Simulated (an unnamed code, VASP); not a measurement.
# Zr2NbN3 in VASP and in the unnamed code

The input INCAR:

```
PREC = Accurate ; ENCUT = 520
EDIFF = 1E-7 ; ISMEAR = 0
SIGMA = 0.1 ; LREAL = F
LASPH = T ; NELM = 100
ALGO = Normal ; ISIF = 2
LWAVE = F ; LCHARG = F
GGA = PE ; NBANDS = 35
```

KPOINTS

```
Automatic mesh
0
Gamma
  6 6 4
```

POSCAR

```
Zr2NbN3
1.0
    4.1946216500      0.0000000000      0.0000000000
   -2.0973108200      3.6326489100      0.0000000000
    0.0000000000      0.0000000000      6.3535157400
Zr Nb N
2 1 3
Direct
    0.3333333300      0.6666666700      0.2052294500
    0.6666666700      0.3333333300      0.2052294500
    0.0000000000      0.0000000000      0.5201331500
    0.5000000000      0.0000000000      0.9468668500
    0.0000000000      0.5000000000      0.9468668500
    0.5000000000      0.5000000000      0.9468668500
```

Input for the unnamed code:

```yaml
crystal:
  lattice:
    - [4.19462165, 0.0, 0.0]
    - [-2.09731082, 3.63264891, 0.0]
    - [0.0, 0.0, 6.35351574]
  atoms:
    - { symbol: Zr, position: [0.33333333, 0.66666667, 0.20522945] }
    - { symbol: Zr, position: [0.66666667, 0.33333333, 0.20522945] }
    - { symbol: Nb, position: [0.0, 0.0, 0.52013315] }
    - { symbol: "N", position: [0.5, 0.0, 0.94686685] }
    - { symbol: "N", position: [0.0, 0.5, 0.94686685] }
    - { symbol: "N", position: [0.5, 0.5, 0.94686685] }
basis:
  ecutwfc: 420
kpoints:
  mp_grid: { grid: [6, 6, 4] }
hamiltonian:
  xc: pbe
scf:
  occupations: { method: gaussian, width: 0.1 }
  lower_state_search: "off"
output:
  forces: true
  stress: true
  eigenvalues: true
```

Alike in both runs: task single point; functional PBE; k mesh 6 × 6 × 4; occupations gaussian, width 0.1 eV; no spin polarisation.

|  | VASP | unnamed code |
| --- | --- | --- |
| version | VASP 6.6.1 | unnamed code |
| potentials or method | VASP PAW PBE potentials, release 64 (Zr_sv, Nb_sv, N) | scalar-relativistic, plane waves, PAW |
| plane-wave cutoff (eV) | 520 | 420 |
| valence electrons in the cell | 52 | 52 |

The unnamed code gave:

```
gap on the k mesh at the Fermi level (eV)                     : none
pressure (GPa)                                                : 22.6
traceless stress, the component that is largest in VASP (GPa) : -8.22
rms of the force components (eV/Å)                            : 2.089
```

Q: Which values does VASP return?

A: gap on the k mesh at the Fermi level (eV): none; pressure (GPa): 22.9; traceless stress, the component that is largest in VASP (GPa): -8.24; rms of the force components (eV/Å): 2.126.

Atom by atom the forces differ by 0.037 eV/Å (rms over components). A gap of «none» marks a metal or a gap that the smearing closes.

Cost of the runs:

- unnamed code: 6.6 s of wall time on 1 thread of an Intel Xeon Platinum 8175M (Skylake/Cascade Lake), started by `dft run input.yaml --threads 1 --pin off --max-ram 2560MiB --backend cpu --events-out ev --progress --plain --runs-dir out`.

Each run was timed once on a host shared with other jobs, which can slow it. A run may also have computed things that aren't shown. The unnamed code was a development build. These times show the scale of the cost.
